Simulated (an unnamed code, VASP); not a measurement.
## Two plane-wave programs on CoSi2

```
CELL_PARAMETERS angstrom
0.00000 2.68018 2.68018
2.68018 0.00000 2.68018
2.68018 2.68018 0.00000
ATOMIC_POSITIONS crystal
Co 0.97920 0.02080 0.97920
Si 0.30242 0.19758 0.24123
Si 0.74123 0.75877 0.80242
```

Change from the starting cell: mode 4 frozen in at -0.164 Å and mode 8 at -0.117 Å (largest displacements).

Alike in both runs: task single point; functional PBE; k mesh 12 × 12 × 12; occupations gaussian, width 0.15 eV; no spin polarisation.

|  | VASP | unnamed code |
| --- | --- | --- |
| version | VASP 6.6.1 | unnamed code |
| potentials or method | VASP PAW PBE potentials, release 64 (Co, Si) | scalar-relativistic, plane waves, PAW |
| plane-wave cutoff (eV) | 520 | 520 |
| valence electrons in the cell | 17 | 25 |

```csv
,VASP,unnamed code,unnamed code less VASP
gap on the k mesh at the Fermi level (eV),none,none,-
pressure (GPa),8.6,8.8,+0.15
"traceless stress, the component that is largest in VASP (GPa)",12.91,12.87,-0.049
rms of the force components (eV/Å),1.761,1.750,-0.0108
```

Atom by atom the forces differ by 0.014 eV/Å (rms over components). A gap of «none» marks a metal or a gap that the smearing closes. VASP's potentials hold 17 valence electrons a cell and the unnamed code's 25, so a difference there can come from the potentials and not from the codes.

How long it took:

- unnamed code: 37 s of wall time on 2 threads of an Arm Neoverse N1, started by `dft run input.yaml --threads 2 --pin off --max-ram 4096MiB --backend cpu --events-out ev --progress --plain --runs-dir out`.

Each time is that of a single run on a host shared with other jobs, which can slow it. A time includes anything else that the run computed. The unnamed code was a development build.
